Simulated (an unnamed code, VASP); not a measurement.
## Te in VASP and in the unnamed code

```
Te
1.0
     4.93017    0.00000    0.00000
    -2.46508    4.26965    0.00000
     0.00000    0.00000    6.12374
Te
3
Direct
  0.25177 0.00000 0.33333
  0.00000 0.25177 0.66667
  0.74823 0.74823 0.00000
```

Alike in both runs: task single point; functional revPBE; k mesh 7 × 7 × 5; occupations fermi-dirac, width 0.05 eV; no spin polarisation.

```csv
,VASP,unnamed code
version,VASP 6.6.1,unnamed code
potentials or method,"VASP PAW PBE potentials, release 64 (Te)","plane waves (420 eV) with PAW, scalar-relativistic"
plane-wave cutoff (eV),520,420
valence electrons in the cell,18,48
```

VASP gave:

- pressure (GPa): -3.2
- traceless stress, the component that is largest in VASP (GPa): -1.02

Question: What did the unnamed code give for the same quantities?

Answer: Pressure (GPa): -3.2; traceless stress, the component that is largest in VASP (GPa): -1.01.

VASP's potentials were made for PBE, not for revPBE. VASP's potentials hold 18 valence electrons a cell and the unnamed code's 48, so a difference there can come from the potentials and not from the codes.

Spin-orbit coupling is off throughout.
